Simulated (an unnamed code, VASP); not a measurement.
# One calculation of NbSnTe4, two programs

Contents of INCAR:

```
SYSTEM = NbSnTe4
  PREC = Accurate
  ENCUT = 600
  EDIFF = 1E-7
  ISMEAR = 0
  SIGMA = 0.1
  LREAL = .False.
  LASPH = .True.
  NELM = 100
  ALGO = Normal
  ISIF = 3
  LWAVE = .False.
  LCHARG = .False.
  GGA = PE
  IBRION = 2
  NSW = 90
  EDIFFG = -0.04
```

The input KPOINTS:

```
Automatic mesh
0
Gamma
  4 4 2
  0 0 0
```

POSCAR

```
NbSnTe4
1.0
    4.4092499400      0.0000000000      0.0000000000
    0.0000000000      4.4092499400      0.0000000000
    0.0000000000      0.0000000000      7.5999480400
Nb Sn Te
1 1 4
Direct
    0.0000000000      0.0000000000      0.0000000000
    0.5000000000      0.5000000000      0.5000000000
    0.5000000000      0.0000000000      0.0000000000
    0.0000000000      0.5000000000      0.0000000000
    0.0000000000      0.0000000000      0.2770000100
    0.0000000000      0.0000000000      0.7229999900
```

Input for the unnamed code:

```yaml
crystal:
  lattice:
    - [4.40924994, 0.0, 0.0]
    - [0.0, 4.40924994, 0.0]
    - [0.0, 0.0, 7.59994804]
  atoms:
    - { symbol: Nb, position: [0.0, 0.0, 0.0] }
    - { symbol: Sn, position: [0.5, 0.5, 0.5] }
    - { symbol: Te, position: [0.5, 0.0, 0.0] }
    - { symbol: Te, position: [0.0, 0.5, 0.0] }
    - { symbol: Te, position: [0.0, 0.0, 0.27700001] }
    - { symbol: Te, position: [0.0, 0.0, 0.72299999] }
basis:
  ecutwfc: 420
kpoints:
  mp_grid: { grid: [4, 4, 2] }
hamiltonian:
  xc: pbe
scf:
  occupations: { method: gaussian, width: 0.1 }
  lower_state_search: "off"
output:
  forces: true
  stress: true
  eigenvalues: true
relax:
  adjacent_minimum: "off"
  f_tol: 0.04
  max_steps: 70
  cell: { stress_tol: 0.4 }
```

Change from the starting cell: species swapped into the RbAlF4 type (P4/mmm, No. 123).

Alike in both runs: task relaxation of cell and atoms; functional PBE; k mesh 4 × 4 × 2; occupations gaussian, width 0.1 eV; no spin polarisation.

|  | VASP | unnamed code |
| --- | --- | --- |
| version | VASP 6.6.1 | unnamed code |
| potentials or method | VASP PAW PBE potentials, release 64 (Nb_sv, Sn_d, Te), cutoff 600 eV | scalar-relativistic, plane waves, PAW |
| valence electrons in the cell | 51 | 91 |

```csv
,VASP,unnamed code,unnamed code less VASP
"gap on the k mesh at the Fermi level, each at its own relaxed structure (eV)",none,none,-
relaxed volume (Å³/atom),39.98,40.02,+0.037
relaxed cell length with the largest relative difference (Å),8.891,8.881,-0.0101
```

A gap of «none» marks a metal or a gap that the smearing closes. VASP's potentials hold 51 valence electrons a cell and the unnamed code's 91, so a difference there can come from the potentials and not from the codes.

The k mesh is coarse, so the values compare programs but aren't converged. Neither program's run includes spin-orbit coupling. Noted on VASP's run: the volume moved by over 15 %.

Cost of the runs:

|  | unnamed code | VASP |
| --- | --- | --- |
| wall time | 90 s | not given |
| run on | 1 thread | 1 core |
| processor | Arm Neoverse V2 | Intel Xeon Platinum 8488C (Sapphire Rapids) |
| launch command | `dft run input.yaml --threads 1 --pin off --max-ram 2560MiB --backend cpu --events-out ev --progress --plain --runs-dir out` | `mpirun -np 1 vasp_std > vasp.out` |

Each run was timed once on a host shared with other jobs, which can slow it. The unnamed code's time covers its whole relaxation, of 11 steps. The unnamed code was a development build. These times show the scale of the cost.
